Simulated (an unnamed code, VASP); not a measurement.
Two plane-wave programs on ZnO

```
Zn O
1.0
     3.26950    0.00000    0.00000
    -1.63475    2.83147    0.00000
     0.00000    0.00000    5.20700
Zn O
2 2
Direct
  0.33333 0.66667 0.99971
  0.66667 0.33333 0.49971
  0.33333 0.66667 0.38229
  0.66667 0.33333 0.88229
```

Alike in both runs: functional PBE; k mesh 8 × 8 × 5; occupations gaussian, width 0.05 eV; no spin polarisation.

The unnamed code relaxed the structure, and its values are those at the end. VASP's run is a single point on that final structure, the one shown.

```csv
,VASP,unnamed code
version,VASP 6.6.1,unnamed code
potentials or method,"VASP PAW PBE potentials, release 64 (Zn, O_h)","scalar-relativistic, plane waves, PAW"
plane-wave cutoff (eV),1340,420
valence electrons in the cell,36,36
```

```tsv
	VASP	unnamed code	unnamed code less VASP
pressure (GPa)	3.9	3.0	-0.83
```

With one functional, cell and mesh, what is left measures potentials, basis and numerics. The unnamed code's warnings: stress scf threshold loose.

Run times:

|  | unnamed code | VASP |
| --- | --- | --- |
| wall time | 1.3 s | not given |
| run on | 8 threads | 1 core |
| processor | Arm Neoverse V1 | Intel Xeon Platinum 8488C (Sapphire Rapids) |
| launch command | `dft run input.yaml --threads 8 --pin off --max-ram 16384MiB --backend cpu --events-out ev --progress --plain --runs-dir out` | `mpirun -np 1 vasp_std > vasp.out` |

Each run was timed once on a shared host, so it is rough. The unnamed code's time covers its whole relaxation, of 3 steps. The unnamed code was a development build. These times show the scale of the cost.
